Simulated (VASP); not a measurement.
# KRhCl2F6 (Fm-3m) in VASP: notebook

Runs on KRhCl2F6. Level: PBE. Tasks: single point.

Program: VASP 6.6.1. These are calculated values, not measurements. Logs are shortened: lines on timing, memory, paths and dates and some standing lists are left out, and cuts for length are marked.

## Step 1: The cell of the first run

Symmetry: Fm-3m, No. 225, cubic system. The conventional cell has a = 8.233 Å, b = 8.233 Å, c = 8.233 Å, α = 90.00°, β = 90.00°, γ = 90.00°. Within 3.0 Å of K (site symmetry m-3m) lie 6 F at 2.27 Å. Within 2.4 Å of F (site symmetry 4mm) lie 1 Rh at 1.84 Å and 1 K at 2.27 Å. Within 2.4 Å of Rh (site symmetry m-3m) lie 6 F at 1.84 Å. Cl (site symmetry -43m) has 12 F at 2.92 Å and 4 K at 3.56 Å and 4 Rh at 3.56 Å within 3.8 Å.

## Step 2: Single point, PBE

File INCAR:

```
PREC     = Accurate       # precision mode
ENCUT    = 520            # plane-wave cutoff, eV
EDIFF    = 1E-6           # SCF threshold, eV
ISMEAR   = 0              # smearing method
SIGMA    = 0.1431         # smearing width, eV
LREAL    = F              # projectors in reciprocal space
LASPH    = T              # aspherical terms in the spheres
NELM     = 60             # most SCF steps
ALGO     = Normal         # electronic algorithm
ISIF     = 2              # what is computed and relaxed
LWAVE    = F              # write WAVECAR
LCHARG   = F              # write CHGCAR
GGA      = PE             # functional
NBANDS   = 51             # bands
```

File KPOINTS:

```
regular mesh
0
Gamma
  4 4 4
```

File POSCAR:

```
KRhCl2F6
1.0
    0.0000000000      4.1163360000      4.1163360000
    4.1163360000      0.0000000000      4.1163360000
    4.1163360000      4.1163360000      0.0000000000
K F Rh Cl
1 6 1 2
Direct
    0.5000000000      0.5000000000      0.5000000000
    0.7760000000      0.2240000000      0.2240000000
    0.2240000000      0.7760000000      0.2240000000
    0.2240000000      0.7760000000      0.7760000000
    0.7760000000      0.2240000000      0.7760000000
    0.2240000000      0.2240000000      0.7760000000
    0.7760000000      0.7760000000      0.2240000000
    0.0000000000      0.0000000000      0.0000000000
    0.2500000000      0.2500000000      0.2500000000
    0.7500000000      0.7500000000      0.7500000000
```

Potentials or basis: VASP PAW PBE potentials, release 64 (K_sv, F, Rh_pv, Cl).

Command:

```sh
$ cat potpaw_PBE.64/K_sv/POTCAR potpaw_PBE.64/F/POTCAR potpaw_PBE.64/Rh_pv/POTCAR potpaw_PBE.64/Cl/POTCAR > POTCAR
$ mpirun -np 1 vasp_std > vasp.out
```

OUTCAR:

```text
PREC = Accurate
   ENCUT = 520
   EDIFF = 1E-6
   ISMEAR = 0
   LREAL = F
   LASPH = T
   NELM = 60
   ISIF = 2
   GGA = PE

 ion  position               nearest neighbor table
   1  0.500  0.500  0.500-   2 2.27   3 2.27   4 2.27   5 2.27   6 2.27   7 2.27
   2  0.776  0.224  0.224-   8 1.84   1 2.27
   3  0.224  0.776  0.224-   8 1.84   1 2.27
   4  0.224  0.776  0.776-   8 1.84   1 2.27
   5  0.776  0.224  0.776-   8 1.84   1 2.27
   6  0.224  0.224  0.776-   8 1.84   1 2.27
   7  0.776  0.776  0.224-   8 1.84   1 2.27
   8  0.000  0.000  0.000-   2 1.84   3 1.84   4 1.84   5 1.84   6 1.84   7 1.84
   9  0.250  0.250  0.250-
  10  0.750  0.750  0.750-

  LATTYP: Found a face centered cubic cell.
 ALAT       =     8.2326720000

  Lattice vectors:

 A1 = (   0.0000000000,   4.1163360000,   4.1163360000)
 A2 = (   4.1163360000,   0.0000000000,   4.1163360000)
 A3 = (   4.1163360000,   4.1163360000,   0.0000000000)

Analysis of symmetry for initial positions (statically):
=====================================================================
 Subroutine PRICEL returns:
 Original cell was already a primitive cell.

 Routine SETGRP: Setting up the symmetry group for a
 face centered cubic supercell.

 Subroutine GETGRP returns: Found 48 space group operations
 (whereof 48 operations were pure point group operations)
 out of a pool of 48 trial point group operations.

The static configuration has the point symmetry O_h .

Analysis of symmetry for dynamics (positions and initial velocities):
=====================================================================
 Subroutine PRICEL returns:
 Original cell was already a primitive cell.

 Routine SETGRP: Setting up the symmetry group for a
 face centered cubic supercell.

 Subroutine GETGRP returns: Found 48 space group operations
 (whereof 48 operations were pure point group operations)
 out of a pool of 48 trial point group operations.

The dynamic configuration has the point symmetry O_h .

 Subroutine INISYM returns: Found 48 space group operations
 (whereof 48 operations are pure point group operations),
 and found     1 'primitive' translations

----------------------------------------------------------------------------------------

                                     Primitive cell

  volume of cell :     139.4962

  direct lattice vectors                    reciprocal lattice vectors
     0.000000000  4.116336000  4.116336000    -0.121467247  0.121467247  0.121467247
     4.116336000  0.000000000  4.116336000     0.121467247 -0.121467247  0.121467247
     4.116336000  4.116336000  0.000000000     0.121467247  0.121467247 -0.121467247

  length of vectors
     5.821378198  5.821378198  5.821378198     0.210387443  0.210387443  0.210387443

  position of ions in fractional coordinates (direct lattice)
     0.500000000  0.500000000  0.500000000
     0.776000000  0.224000000  0.224000000
     0.224000000  0.776000000  0.224000000
     0.224000000  0.776000000  0.776000000
     0.776000000  0.224000000  0.776000000
     0.224000000  0.224000000  0.776000000
     0.776000000  0.776000000  0.224000000
     0.000000000  0.000000000  0.000000000
     0.250000000  0.250000000  0.250000000
     0.750000000  0.750000000  0.750000000

  ion indices of the primitive-cell ions
   primitive index   ion index
                 1           1
                 2           2
                 3           3
                 4           4
                 5           5
                 6           6
                 7           7
                 8           8
                 9           9
                10          10

----------------------------------------------------------------------------------------

 KPOINTS: regular mesh

Automatic generation of k-mesh.
 Grid dimensions read from file:
 generate k-points for:    4    4    4

 Generating k-lattice:

  Cartesian coordinates                     Fractional coordinates (reciprocal lattice)
    -0.030366812  0.030366812  0.030366812     0.250000000  0.000000000  0.000000000
     0.030366812 -0.030366812  0.030366812     0.000000000  0.250000000  0.000000000
     0.030366812  0.030366812 -0.030366812     0.000000000  0.000000000  0.250000000

  Length of vectors
     0.052596861  0.052596861  0.052596861

  Shift w.r.t. Gamma in fractional coordinates (k-lattice)
     0.000000000  0.000000000  0.000000000

 Subroutine IBZKPT returns following result:
 ===========================================

 Found      8 irreducible k-points:

 Following reciprocal coordinates:
            Coordinates               Weight
  0.000000  0.000000  0.000000      1.000000
  0.250000  0.000000  0.000000      8.000000
  0.500000  0.000000  0.000000      4.000000
  0.250000  0.250000  0.000000      6.000000
  0.500000  0.250000  0.000000     24.000000
 -0.250000  0.250000  0.000000     12.000000
  0.500000  0.500000  0.000000      3.000000
 -0.250000  0.500000  0.250000      6.000000
   k-points           NKPTS =      8   k-points in BZ     NKDIM =      8   number of bands    NBANDS=     51
   number of dos      NEDOS =    301   number of ions     NIONS =     10
   total plane-waves  NPLWV = 110592
   dimension x,y,z NGX =    48 NGY =   48 NGZ =   48
   dimension x,y,z NGXF=    96 NGYF=   96 NGZF=   96
   ions per type =               1   6   1   2
   NGX,Y,Z   is equivalent  to a cutoff of  13.71, 13.71, 13.71 a.u.
   NGXF,Y,Z  is equivalent  to a cutoff of  27.42, 27.42, 27.42 a.u.
 SYSTEM =  unknown system
   PREC   = accura    normal or accurate (medium, high low for compatibility)
   ISTART =      0    job   : 0-new  1-cont  2-samecut
   ICHARG =      2    charge: 1-file 2-atom 10-const
   ISPIN  =      1    spin polarized calculation?
   LNONCOLLINEAR =      F non collinear calculations
   LSORBIT =      F    spin-orbit coupling
   LASPH  =      T    aspherical Exc in radial PAW
   ENCUT  =  520.0 eV  38.22 Ry    6.18 a.u.  10.82 10.82 10.82*2*pi/ulx,y,z
   NELM   =     60;   NELMIN=  2; NELMDL= -5     # of ELM steps
   EDIFF  = 0.1E-05   stopping-criterion for ELM
   LREAL  =      F    real-space projection
   EDIFFG = 0.1E-04   stopping-criterion for IOM
   NSW    =      0    number of steps for IOM
   IBRION =     -1    ionic relax: 0-MD 1-quasi-New 2-CG
   NFREE  =      0    steps in history (QN), initial steepest desc. (CG)
   ISIF   =      2    stress and relaxation
   ISYM   =      2    0-nonsym 1-usesym 2-fastsym
   POTIM  = 0.5000    time-step for ionic-motion
   TEBEG  =    0.0;   TEEND  =   0.0 temperature during run
   PSTRESS=    0.0 pullay stress
   NELECT =      80.0000    total number of electrons
   NUPDOWN=      -1.0000    fix difference up-down
   EMIN   =  10.00;   EMAX   =-10.00  energy-range for DOS
   EFERMI =   0.00;   METHOD = LEGACY
   ISMEAR =     0;   SIGMA  =   0.14  broadening in eV -4-tet -1-fermi 0-gaus
   EFERMI_NEDOS =   21; number of points for ismear=-14 and -15
   IALGO  =     38    algorithm
   IMIX   =      4    mixing-type and parameters
     AMIX     =   0.40;   BMIX     =  1.00
     AMIX_MAG =   1.60;   BMIX_MAG =  1.00
  volume/ion in A,a.u.               =      13.95        94.14
  Fermi-wavevector in a.u.,A,eV,Ry     =   1.360141  2.570294 25.170563  1.849984
  Thomas-Fermi vector in A             =   2.486829
   LORBIT       =      0    0 simple, 1 ext, 2 COOP (PROOUT), +10 PAW based schemes
   GGA     = PE    functional components
   LHFCALC =     F    Hartree Fock is set to
   AEXX    =    0.0000 exact exchange contribution
   IVDW    =     0    specifies the selected vdW correction
   LEPSILON=     F    determine dielectric tensor
   LRPA    =     F    only Hartree local field effects (RPA)
 non-spin polarized calculation
 Gauss-broadening in eV      SIGMA  =   0.14
  energy-cutoff  :      520.00
  volume of cell :      139.50
 maximum number of plane-waves:      3812
 NGX is ok and might be reduce to    48

 number of electron      79.9999984 magnetization

 Free energy of the ion-electron system (eV)
  ---------------------------------------------------
  ext. energy  EPLUGINS =         0.00000000
  ---------------------------------------------------
  free energy    TOTEN  =       -33.18778537 eV

  energy without entropy =      -33.05247756  energy(sigma->0) =      -33.12013147

 E-fermi :   0.5554     XC(G=0):  -9.9227

 val. band max:        0.5504346295   @ k =   0.0000   0.0000   0.0000
 cond. band min:       0.5962612553   @ k =   0.5000   0.2500   0.0000
 fundamental gap:      0.0458266258
 Fermi energy:         0.5553840490

 k-point     1 :       0.0000    0.0000    0.0000
  band No.  band energies     occupation
      1     -47.6903      2.00000
      2     -47.6903      2.00000
      3     -47.6902      2.00000
      4     -25.4101      2.00000
      5     -22.2388      2.00000
      6     -22.0456      2.00000
[... 43 lines left out ...]
     50      11.9231      0.00000
     51      12.0824      0.00000

 k-point     2 :       0.2500    0.0000    0.0000
  band No.  band energies     occupation
      1     -47.6903      2.00000
      2     -47.6903      2.00000
      3     -47.6903      2.00000
      4     -25.4013      2.00000
      5     -22.3274      2.00000
      6     -22.0688      2.00000
[... 43 lines left out ...]
     50      11.8128      0.00000
     51      12.4513      0.00000

 k-point     3 :       0.5000    0.0000    0.0000
  band No.  band energies     occupation
      1     -47.6903      2.00000
      2     -47.6903      2.00000
      3     -47.6903      2.00000
      4     -25.3925      2.00000
      5     -22.3983      2.00000
      6     -22.0890      2.00000
[... 259 lines left out ...]
     50      12.1639      0.00000
     51      12.6106      0.00000

 k-point     8 :      -0.2500    0.5000    0.2500
  band No.  band energies     occupation
      1     -47.6903      2.00000
      2     -47.6903      2.00000
      3     -47.6903      2.00000
      4     -25.3962      2.00000
      5     -22.3653      2.00000
      6     -22.0709      2.00000
[... 43 lines left out ...]
     50      12.7529      0.00000
     51      12.7529      0.00000

------------------------ aborting loop because EDIFF is reached ----------------------------------------

  FORCE on cell =-STRESS in cart. coord.  units (eV):
  Direction    XX          YY          ZZ          XY          YZ          ZX
  --------------------------------------------------------------------------------------
  -------------------------------------------------------------------------------------
  Total       13.8507459     13.8507459     13.8507459      0.0000000      0.0000000      0.0000000
  in kB      159.0820935    159.0820935    159.0820935      0.0000000      0.0000000      0.0000000
  external PRESSURE =     159.0820935 kB  Pullay stress =       0.0000000 kB

 VOLUME and BASIS-vectors are now :
 -----------------------------------------------------------------------------
  energy-cutoff  :      520.00
  volume of cell :      139.50
      direct lattice vectors                 reciprocal lattice vectors
     0.000000000  4.116336000  4.116336000    -0.121467247  0.121467247  0.121467247
     4.116336000  0.000000000  4.116336000     0.121467247 -0.121467247  0.121467247
     4.116336000  4.116336000  0.000000000     0.121467247  0.121467247 -0.121467247

 POSITION                                       TOTAL-FORCE (eV/Angst)
 -----------------------------------------------------------------------------------
      4.11634      4.11634      4.11634         0.000000      0.000000     -0.000000
      1.84412      4.11634      4.11634        -0.328244      0.000000     -0.000000
      4.11634      1.84412      4.11634         0.000000     -0.328244     -0.000000
      6.38855      4.11634      4.11634         0.328244      0.000000     -0.000000
      4.11634      6.38855      4.11634         0.000000      0.328244     -0.000000
      4.11634      4.11634      1.84412         0.000000      0.000000     -0.328244
      4.11634      4.11634      6.38855         0.000000      0.000000      0.328244
      0.00000      0.00000      0.00000         0.000000      0.000000     -0.000000
      2.05817      2.05817      2.05817         0.000000     -0.000000     -0.000000
      6.17450      6.17450      6.17450        -0.000000     -0.000000     -0.000000
 -----------------------------------------------------------------------------------
    total drift:                                0.000000      0.000000      0.000000

  FREE ENERGIE OF THE ION-ELECTRON SYSTEM (eV)
  ---------------------------------------------------
  free  energy   TOTEN  =       -33.1877853678 eV

  energy  without entropy=      -33.0524775629  energy(sigma->0) =      -33.12013147
```

Wall time 96 s (1 thread of Intel Xeon Platinum 8488C (Sapphire Rapids), shared host); peak memory 0.34 GiB.

What came out:

```
Free energy            : -33.1878 eV
Pressure               : 15.9 GPa
Largest force          : 0.328 eV/Å
Band gap on the k mesh : zero (bands 40 and 41 overlap by 0.63 eV)
```

Forces in eV/Å, atoms in the order of the input:
```
K    0.000  0.000  0.000
F   -0.328  0.000  0.000
F    0.000 -0.328  0.000
F    0.328  0.000  0.000
F    0.000  0.328  0.000
F    0.000  0.000 -0.328
F    0.000  0.000  0.328
Rh   0.000  0.000  0.000
Cl   0.000  0.000  0.000
Cl   0.000  0.000  0.000
```

Caveat: the cell stands under pressure.

## Step 3: Single point, PBE

File INCAR:

```
PREC = Accurate
ENCUT = 520
EDIFF = 1E-6
ISMEAR = 1
SIGMA = 0.001
LREAL = False
LASPH = True
NELM = 100
ALGO = Normal
ISIF = 2
LWAVE = False
LCHARG = False
GGA = PE
NBANDS = 51
```

File KPOINTS:

```
Automatic mesh
0
Gamma
  4 4 4
```

POSCAR is that of step 2.

Potentials or basis: VASP PAW PBE potentials, release 64 (K_sv, F, Rh_pv, Cl).

Command:

```sh
$ cat potpaw_PBE.64/K_sv/POTCAR potpaw_PBE.64/F/POTCAR potpaw_PBE.64/Rh_pv/POTCAR potpaw_PBE.64/Cl/POTCAR > POTCAR
$ mpirun -np 1 vasp_std > vasp.out
```

It took 94 s on 1 thread of Intel Xeon Platinum 8488C (Sapphire Rapids), shared host; peak memory 0.34 GiB.

Results (log left out):

```yaml
Free_energy: -33.1207 eV
Pressure: 15.8 GPa
Largest_force: 0.364 eV/Å
Band_gap_on_the_k_mesh: zero (bands 40 and 41 overlap by 0.63 eV)
```

Forces in eV/Å, atoms in the order of the input:
```
K    0.000  0.000  0.000
F   -0.364  0.000  0.000
F    0.000 -0.364  0.000
F    0.364  0.000  0.000
F    0.000  0.364  0.000
F    0.000  0.000 -0.364
F    0.000  0.000  0.364
Rh   0.000  0.000  0.000
Cl   0.000  0.000  0.000
Cl   0.000  0.000  0.000
```

Levels at points of the mesh, in eV from the Fermi level:
| k point | band 36 | band 37 | band 38 | band 39 | band 40 | band 41 | band 42 | band 43 | band 44 | band 45 |
| --- | --- | --- | --- | --- | --- | --- | --- | --- | --- | --- |
| (0.00, 0.00, 0.00) | -1.28 | 0.02 | 0.02 | 0.02 | 0.48 | 0.48 | 0.48 | 3.03 | 3.03 | 8.48 |
| (0.50, 0.00, 0.00) | -0.86 | -0.68 | -0.22 | -0.12 | -0.12 | 0.24 | 0.24 | 3.33 | 3.33 | 10.57 |
| (0.50, 0.50, 0.00) | -0.48 | -0.48 | -0.47 | -0.33 | -0.33 | 0.00 | 0.00 | 3.03 | 3.04 | 10.77 |

Caveat: the cell stands under pressure.

## Step 4: Single point, PBE

File INCAR:

```
SYSTEM = KRhCl2F6
PREC = Accurate
ENCUT = 520
EDIFF = 1E-6
ISMEAR = 1
SIGMA = 0.005
LREAL = .FALSE.
LASPH = .TRUE.
NELM = 100
ALGO = Normal
ISIF = 2
LWAVE = .FALSE.
LCHARG = .FALSE.
GGA = PE
NBANDS = 51
```

File KPOINTS:

```
Automatic mesh
0
G
  4 4 4
  0 0 0
```

POSCAR is that of step 3.

Command:

```sh
$ cat potpaw_PBE.64/K_sv/POTCAR potpaw_PBE.64/F/POTCAR potpaw_PBE.64/Rh_pv/POTCAR potpaw_PBE.64/Cl/POTCAR > POTCAR
$ mpirun -np 1 vasp_std > vasp.out
```

It took 2.1 min on 1 thread of Intel Xeon Platinum 8488C (Sapphire Rapids), shared host; peak memory 0.34 GiB.

Results (log left out):

```
Free energy            : -33.1206 eV
Pressure               : 15.8 GPa
Largest force          : 0.364 eV/Å
Band gap on the k mesh : zero (bands 40 and 41 overlap by 0.63 eV)
```

Forces on the atoms (eV/Å):
```
K    0.000  0.000  0.000
F   -0.364  0.000  0.000
F    0.000 -0.364  0.000
F    0.364  0.000  0.000
F    0.000  0.364  0.000
F    0.000  0.000 -0.364
F    0.000  0.000  0.364
Rh   0.000  0.000  0.000
Cl   0.000  0.000  0.000
Cl   0.000  0.000  0.000
```

Levels at points of the mesh, in eV from the Fermi level:
| k point | band 37 | band 38 | band 39 | band 40 | band 41 | band 42 | band 43 | band 44 |
| --- | --- | --- | --- | --- | --- | --- | --- | --- |
| (0.00, 0.00, 0.00) | 0.00 | 0.00 | 0.00 | 0.47 | 0.47 | 0.47 | 3.02 | 3.02 |
| (0.50, 0.00, 0.00) | -0.69 | -0.23 | -0.14 | -0.14 | 0.23 | 0.23 | 3.32 | 3.32 |
| (0.50, 0.50, 0.00) | -0.49 | -0.48 | -0.35 | -0.35 | -0.01 | -0.01 | 3.02 | 3.03 |

Caveat: the cell stands under pressure.

## Step 5: Summary

| smearing | gap on the mesh (eV) | pressure (GPa) | largest force (eV/Å) |
| --- | --- | --- | --- |
| gaussian 0.1431 eV | none | 15.9 | 0.33 |
| methfessel-paxton 0.001 eV | none | 15.8 | 0.36 |
| methfessel-paxton 0.005 eV | none | 15.8 | 0.36 |

Alike in all rows: task single point; level PBE; potentials or basis VASP PAW PBE potentials, release 64 (K_sv, F, Rh_pv, Cl); no spin polarisation; cell as given; k mesh 4 × 4 × 4; cutoff (eV) 520.

Caveats: the cell stands under pressure.

Absolute energies hang on the potentials; compare differences alone.

The gap in the log of VASP goes by the Fermi energy; the results here count the filled bands.